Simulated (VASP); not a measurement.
Write the native input for VASP 6.6.1 that does the following.

```yaml
Task: single point
Functional: PBE
Potentials_or_basis: VASP PAW PBE potentials, release 64 (Mg, Zn, O)
Cutoff: 520 eV
k_mesh: 12 × 12 × 2
Occupations: gaussian, width 0.1 eV
Spin: no spin polarisation
Dipole_correction: no
Further_INCAR_settings: ALGO = Normal; EDIFF = 1e-06; NBANDS = 58
```

The structure of Mg2Zn3O lies in POSCAR:

```
Mg2Zn3O
1.0
    3.0078083022      0.0000000000      0.0000000000
   -1.5039041511      2.6048383995      0.0000000000
    0.0000000000      0.0000000000     22.5268515274
Mg Zn O
4 6 2
Direct
    0.6666666667      0.3333333333      0.5564699632
    0.3333333333      0.6666666667      0.4435300368
    0.3333333333      0.6666666667      0.0564699632
    0.6666666667      0.3333333333      0.9435300368
    0.0000000000      0.0000000000      0.8424396809
    0.3333333333      0.6666666667      0.7500000000
    0.0000000000      0.0000000000      0.6575603191
    0.0000000000      0.0000000000      0.3424396809
    0.6666666667      0.3333333333      0.2500000000
    0.0000000000      0.0000000000      0.1575603191
    0.0000000000      0.0000000000      0.5000000000
    0.0000000000      0.0000000000      0.0000000000
```

These files were run (other wordings do the same):

INCAR

```
  PREC = Accurate
  ENCUT = 520
  EDIFF = 1E-6
  ISMEAR = 0
  SIGMA = 0.1
  LREAL = F
  LASPH = T
  NELM = 80
  ALGO = Normal
  ISIF = 2
  LWAVE = F
  LCHARG = T
  GGA = PE
  LELF = T
  LVHAR = T
  NBANDS = 58
```

KPOINTS

```
Automatic mesh
0
Gamma
  12 12 2
```

Potentials or basis: VASP PAW PBE potentials, release 64 (Mg, Zn, O).

Run with:

```bash
$ cat potpaw_PBE.64/Mg/POTCAR potpaw_PBE.64/Zn/POTCAR potpaw_PBE.64/O/POTCAR > POTCAR
$ mpirun -np 1 vasp_std > vasp.out
```

It gave:

```
Pressure               : 0.0 GPa
Largest force          : 0.021 eV/Å
Band gap on the k mesh : zero (bands 46 and 47 overlap by 1.57 eV)
```

It took 5.1 min on 1 thread of Intel(R) Xeon(R) Platinum 8488C (Sapphire Rapids), with other jobs on the host, peak memory 0.49 GiB.
